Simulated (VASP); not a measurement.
Write the native input for VASP 6.6.1 that does the following.

```yaml
Task: single point
Functional: PBE
Potentials_or_basis: VASP PAW PBE potentials, release 64 (Ga_d, As)
Cutoff: 500 eV
k_mesh: 9 × 9 × 9
Occupations: fermi-dirac, width 0.05 eV
Spin: no spin polarisation
Dipole_correction: no
Further_INCAR_settings: ALGO = Normal; EDIFF = 1e-06; NBANDS = 16
```

The structure of GaAs lies in POSCAR:

```
GaAs
1.0
    0.0000000000      2.7487640118      2.7487640118
    2.7487640118      0.0000000000      2.7487640118
    2.7487640118      2.7487640118      0.0000000000
Ga As
1 1
Direct
    0.0000000000      0.0000000000      0.0000000000
    0.5000000000      0.5000000000      0.5000000000
```

The input as run:

INCAR

```
PREC     = Accurate       # precision mode
ENCUT    = 500            # plane-wave cutoff, eV
EDIFF    = 1E-6           # SCF threshold, eV
ISMEAR   = -1             # smearing method
SIGMA    = 0.05           # smearing width, eV
LREAL    = False          # projectors in reciprocal space
LASPH    = True           # aspherical terms in the spheres
NELM     = 120            # most SCF steps
ALGO     = Normal         # electronic algorithm
ISIF     = 2              # what is computed and relaxed
LWAVE    = False          # write WAVECAR
LCHARG   = True           # write CHGCAR
GGA      = PE             # functional
LELF     = True           # ELF
LVHAR    = True         
NBANDS   = 16             # bands
GGA_COMPAT= False
```

KPOINTS

```
Automatic mesh
0
Gamma
  9 9 9
```

Potentials or basis: VASP PAW PBE potentials, release 64 (Ga_d, As).

Run with:

```bash
$ cat potpaw_PBE.64/Ga_d/POTCAR potpaw_PBE.64/As/POTCAR > POTCAR
$ mpirun -np 1 vasp_std > vasp.out
```

Results of the run:

- Pressure: -3.5 GPa
- Band gap on the k mesh: zero (bands 9 and 10 overlap by 2.80 eV)

Caveat: the cell stands under tension.

Run time: 18 s on 1 thread of AMD EPYC 7R13 Processor (Zen 3), with other jobs on the host, peak memory 0.14 GiB.
